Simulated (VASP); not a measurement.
# TiC (Fm-3m) in VASP: elastic constants with PBEsol

Aim: the elastic constants of TiC with PBEsol.

Program: VASP 6.6.1. These are calculated values, not measurements. Logs are shortened: lines on timing, memory, paths and dates and some standing lists are left out, and cuts for length are marked.

### 1 The cell of the first run

The structure is cubic, space group Fm-3m (No. 225). The conventional cell has a = 4.222 Å, b = 4.222 Å, c = 4.222 Å, α = 90.00°, β = 90.00°, γ = 90.00°. Ti (site symmetry m-3m) has 6 C at 2.11 Å within 2.8 Å. Within 2.8 Å of C (site symmetry m-3m) lie 6 Ti at 2.11 Å.

### 2 Elastic constants, PBEsol

INCAR reads:

```
  PREC = Accurate
  ENCUT = 600
  EDIFF = 1E-8
  ISMEAR = -1
  SIGMA = 0.05
  LREAL = False
  LASPH = True
  NELM = 120
  ALGO = Normal
  ISIF = 3
  LWAVE = False
  LCHARG = False
  GGA = PS
  NBANDS = 15
  IBRION = 6
  NFREE = 2
  POTIM = 0.015
  NSW = 1
  GGA_COMPAT = False
```

KPOINTS reads:

```
Automatic mesh
0
Gamma
  18 18 18
```

POSCAR reads:

```
TiC
1.0
    0.0000000000      2.1107567545      2.1107567545
    2.1107567545      0.0000000000      2.1107567545
    2.1107567545      2.1107567545      0.0000000000
Ti C
1 1
Direct
    0.0000000000      0.0000000000      0.0000000000
    0.5000000000      0.5000000000      0.5000000000
```

Potentials or basis: VASP PAW PBE potentials, release 64 (Ti_sv, C).

Run with:

```
$ cat potpaw_PBE.64/Ti_sv/POTCAR potpaw_PBE.64/C/POTCAR > POTCAR
$ mpirun -np 1 vasp_std > vasp.out
```

OUTCAR:

```text
PREC = Accurate
   ENCUT = 600
   EDIFF = 1E-8
   ISMEAR = -1
   LREAL = False
   LASPH = True
   NELM = 120
   ISIF = 3
   GGA = PS
   IBRION = 6
   NFREE = 2
   POTIM = 0.015
   NSW = 1

 ion  position               nearest neighbor table
   1  0.000  0.000  0.000-   2 2.11   2 2.11   2 2.11   2 2.11   2 2.11   2 2.11
   2  0.500  0.500  0.500-   1 2.11   1 2.11   1 2.11   1 2.11   1 2.11   1 2.11

  LATTYP: Found a face centered cubic cell.
 ALAT       =     4.2215135090

  Lattice vectors:

 A1 = (   0.0000000000,   2.1107567545,   2.1107567545)
 A2 = (   2.1107567545,   0.0000000000,   2.1107567545)
 A3 = (   2.1107567545,   2.1107567545,   0.0000000000)

Analysis of symmetry for initial positions (statically):
=====================================================================
 Subroutine PRICEL returns:
 Original cell was already a primitive cell.

 Routine SETGRP: Setting up the symmetry group for a
 face centered cubic supercell.

 Subroutine GETGRP returns: Found 48 space group operations
 (whereof 48 operations were pure point group operations)
 out of a pool of 48 trial point group operations.

The static configuration has the point symmetry O_h .

Analysis of symmetry for dynamics (positions and initial velocities):
=====================================================================
 Subroutine PRICEL returns:
 Original cell was already a primitive cell.

 Routine SETGRP: Setting up the symmetry group for a
 face centered cubic supercell.

 Subroutine GETGRP returns: Found 48 space group operations
 (whereof 48 operations were pure point group operations)
 out of a pool of 48 trial point group operations.

The dynamic configuration has the point symmetry O_h .

 Subroutine INISYM returns: Found 48 space group operations
 (whereof 48 operations are pure point group operations),
 and found     1 'primitive' translations

----------------------------------------------------------------------------------------

                                     Primitive cell

  volume of cell :      18.8081

  direct lattice vectors                    reciprocal lattice vectors
     0.000000000  2.110756755  2.110756755    -0.236881867  0.236881867  0.236881867
     2.110756755  0.000000000  2.110756755     0.236881867 -0.236881867  0.236881867
     2.110756755  2.110756755  0.000000000     0.236881867  0.236881867 -0.236881867

  length of vectors
     2.985060829  2.985060829  2.985060829     0.410291428  0.410291428  0.410291428

  position of ions in fractional coordinates (direct lattice)
     0.000000000  0.000000000  0.000000000
     0.500000000  0.500000000  0.500000000

  ion indices of the primitive-cell ions
   primitive index   ion index
                 1           1
                 2           2

----------------------------------------------------------------------------------------

 KPOINTS: Automatic mesh

Automatic generation of k-mesh.
 Grid dimensions read from file:
 generate k-points for:   18   18   18

 Generating k-lattice:

  Cartesian coordinates                     Fractional coordinates (reciprocal lattice)
    -0.013160104  0.013160104  0.013160104     0.055555556  0.000000000  0.000000000
     0.013160104 -0.013160104  0.013160104     0.000000000  0.055555556  0.000000000
     0.013160104  0.013160104 -0.013160104     0.000000000  0.000000000  0.055555556

  Length of vectors
     0.022793968  0.022793968  0.022793968
[... 109 lines left out ...]
  -------------------------------------------------------------------------------------
  Total        1.7689421      1.7689421      1.7689421      0.0000000      0.0000000      0.0000000
  in kB      150.6883375    150.6883375    150.6883375      0.0000000      0.0000000      0.0000000
  external PRESSURE =     150.6883375 kB  Pullay stress =       0.0000000 kB
[... 89 lines left out ...]
  FREE ENERGIE OF THE ION-ELECTRON SYSTEM (eV)
  ---------------------------------------------------
  free  energy   TOTEN  =       -19.7219743627 eV

  energy  without entropy=      -19.7195853835  energy(sigma->0) =      -19.72077987

[... ionic steps 4 to 14 ...]

--------------------------------------- Ionic step       15  -------------------------------------------

 number of electron      15.9999999 magnetization

------------------------ aborting loop because EDIFF is reached ----------------------------------------
[... 67 lines left out ...]
--------------------------------------- Ionic step       17  -------------------------------------------

 number of electron      16.0000000 magnetization

 Free energy of the ion-electron system (eV)
  ---------------------------------------------------
  ext. energy  EPLUGINS =         0.00000000
  ---------------------------------------------------
  free energy    TOTEN  =       -19.75658068 eV

  energy without entropy =      -19.75420026  energy(sigma->0) =      -19.75539047

 E-fermi :  10.2360     XC(G=0): -13.2646

 val. band max:       10.2251665983   @ k =   0.4444   0.4444   0.0000
 cond. band min:      10.2649089496   @ k =  -0.0556   0.0556   0.0000
 fundamental gap:      0.0397423513
 Fermi energy:        10.2359829435

 k-point     1 :       0.0000    0.0000    0.0000
  band No.  band energies     occupation
      1     -45.8754      2.00000
      2     -21.9544      2.00000
      3     -21.9544      2.00000
      4     -21.9544      2.00000
      5      -2.4899      2.00000
      6      10.9081      0.00000
      7      10.9081      0.00000
      8      10.9174      0.00000
      9      11.9309      0.00000
     10      12.0472      0.00000
     11      12.0472      0.00000
     12      12.1240      0.00000
     13      12.2324      0.00000
     14      21.8810      0.00000
[... 401 lines left out ...]
      2     -22.2813      2.00000
      3     -22.0076      2.00000
      4     -21.9751      2.00000
      5      -1.0895      2.00000
      6       7.4260      2.00000
      7       8.3128      2.00000
      8       8.5669      2.00000
      9      11.8574      0.00000
     10      12.3330      0.00000
     11      13.4193      0.00000
     12      15.8960      0.00000
     13      17.0230      0.00000
     14      22.3697      0.00000
     15      25.2367      0.00000

 [... further k-points ...]

------------------------ aborting loop because EDIFF is reached ----------------------------------------

  FORCE on cell =-STRESS in cart. coord.  units (eV):
  Direction    XX          YY          ZZ          XY          YZ          ZX
  --------------------------------------------------------------------------------------
  -------------------------------------------------------------------------------------
  Total        1.7794614      1.7689802      1.7689802      0.0000000      0.0000000      0.0000000
  in kB      151.5844280    150.6915806    150.6915806      0.0000000      0.0000000      0.0000000
  external PRESSURE =     150.9891964 kB  Pullay stress =       0.0000000 kB
[... 17 lines left out ...]
  FREE ENERGIE OF THE ION-ELECTRON SYSTEM (eV)
  ---------------------------------------------------
  free  energy   TOTEN  =       -19.7565806832 eV

  energy  without entropy=      -19.7542002641  energy(sigma->0) =      -19.75539047

 INTERNAL STRAIN TENSORS FROM STRAINED CELLS
 ============================================

 INTERNAL STRAIN TENSOR FOR ION    1 for displacements in x,y,z  (eV/Angst):
          X           Y           Z          XY          YZ          ZX
  --------------------------------------------------------------------------------
  x     0.00000     0.00000    -0.00000    -0.00000     0.00000     0.00000
  y    -0.00000    -0.00000    -0.00000     0.00000    -0.00000    -0.00000
  z     0.00000     0.00000    -0.00000     0.00000    -0.00000     0.00000

 INTERNAL STRAIN TENSORS FROM DISPLACED ATOMS
 ============================================

 INTERNAL STRAIN TENSOR FOR ION    1 for displacements in x,y,z  (eV/Angst):
          X           Y           Z          XY          YZ          ZX
  --------------------------------------------------------------------------------
  x     0.00000     0.00000     0.00000     0.00000     0.00000     0.00000
  y     0.00000     0.00000     0.00000     0.00000     0.00000     0.00000
  z     0.00000     0.00000     0.00000     0.00000     0.00000     0.00000

 INTERNAL STRAIN TENSOR FOR ION    2 for displacements in x,y,z  (eV/Angst):
          X           Y           Z          XY          YZ          ZX
  --------------------------------------------------------------------------------
  x     0.00000     0.00000     0.00000     0.00000     0.00000     0.00000
  y     0.00000     0.00000     0.00000     0.00000     0.00000     0.00000
  z     0.00000     0.00000     0.00000     0.00000     0.00000     0.00000

 Eigenvectors and eigenvalues of the dynamical matrix
 ----------------------------------------------------

   1 f  =   17.661788 THz   110.972285 2PiTHz  589.133826 cm-1    73.043252 meV
             X         Y         Z           dx          dy          dz
      0.000000  0.000000  0.000000    -0.447888    0.000000    0.000000
      2.110757  2.110757  2.110757     0.894089    0.000000    0.000000
[... 21 lines left out ...]
   6 f/i=    0.001243 THz     0.007809 2PiTHz    0.041456 cm-1     0.005140 meV
             X         Y         Z           dx          dy          dz
      0.000000  0.000000  0.000000    -0.894089    0.000000    0.000000
      2.110757  2.110757  2.110757    -0.447888    0.000000    0.000000

--------------------------------------------------------------------------------------------------------

 ELASTIC MODULI CONTR FROM IONIC RELAXATION (kBar)
 Direction    XX          YY          ZZ          XY          YZ          ZX
 --------------------------------------------------------------------------------
 XX           0.0000      0.0000      0.0000      0.0000      0.0000      0.0000
 YY           0.0000      0.0000      0.0000      0.0000      0.0000      0.0000
 ZZ           0.0000      0.0000      0.0000      0.0000      0.0000      0.0000
 XY           0.0000      0.0000      0.0000      0.0000      0.0000      0.0000
 YZ           0.0000      0.0000      0.0000      0.0000      0.0000      0.0000
 ZX           0.0000      0.0000      0.0000      0.0000      0.0000      0.0000
 --------------------------------------------------------------------------------

 TOTAL ELASTIC MODULI (kBar)
 Direction    XX          YY          ZZ          XY          YZ          ZX
 --------------------------------------------------------------------------------
 XX        6669.1481   1294.0608   1294.0608     -0.0000     -0.0000      0.0000
 YY        1294.0608   6669.1481   1294.0608      0.0000      0.0000      0.0000
 ZZ        1294.0608   1294.0608   6669.1481      0.0000      0.0000      0.0000
 XY          -0.0000      0.0000      0.0000   1783.5499     -0.0000      0.0000
 YZ          -0.0000      0.0000      0.0000     -0.0000   1783.5499      0.0000
 ZX           0.0000      0.0000      0.0000      0.0000      0.0000   1783.5499
 --------------------------------------------------------------------------------
```

It took 35 min on 1 thread of Intel Xeon 6975P-C (Granite Rapids), shared host; peak memory 0.93 GiB.

Results:

| Quantity | Value |
| --- | --- |
| Elastic constants C11, C12, C44 | 682, 144, 178 GPa |
| Voigt bulk modulus | 324 GPa |
| Highest phonon frequency at Γ | 589 cm⁻¹ |

Phonon frequencies in cm⁻¹ (negative: imaginary):
| q point | frequencies |
| --- | --- |
| (0.000, 0.000, 0.000) | 0 0 0 589 589 589 |

Elastic tensor in Voigt notation (GPa, in the Cartesian axes of the cell as first typed):
```
682 144 144   0   0   0
144 682 144   0   0   0
144 144 682   0   0   0
  0   0   0 178   0   0
  0   0   0   0 178   0
  0   0   0   0   0 178
```

Clamped-ion elastic tensor (GPa):
```
682 144 144   0   0   0
144 682 144   0   0   0
144 144 682   0   0   0
  0   0   0 178   0   0
  0   0   0   0 178   0
  0   0   0   0   0 178
```

Note on the elastic constants: the cell is under a pressure of 15.1 GPa, the mean of the first three numbers on OUTCAR's first "in kB" line. By convention, VASP's IBRION = 6 tables give the curvature of the energy in logarithmic strain, while the moduli and stability follow from the slopes of stress against strain. In a stressed cell the two differ by the pressure in the nine constants of the upper-left block (C11, C12, …, C33). So 15.1 GPa was added to those nine, and the others, such as C44, are unchanged. That makes C11 682 GPa in place of 667, and the Voigt bulk modulus 324 GPa in place of 309. The table in the OUTCAR excerpt is as VASP printed it.

Caveat: the cell is under stress, which shifts elastic constants; the PAW data sets were made with another functional, which shifts forces and pressure a little.
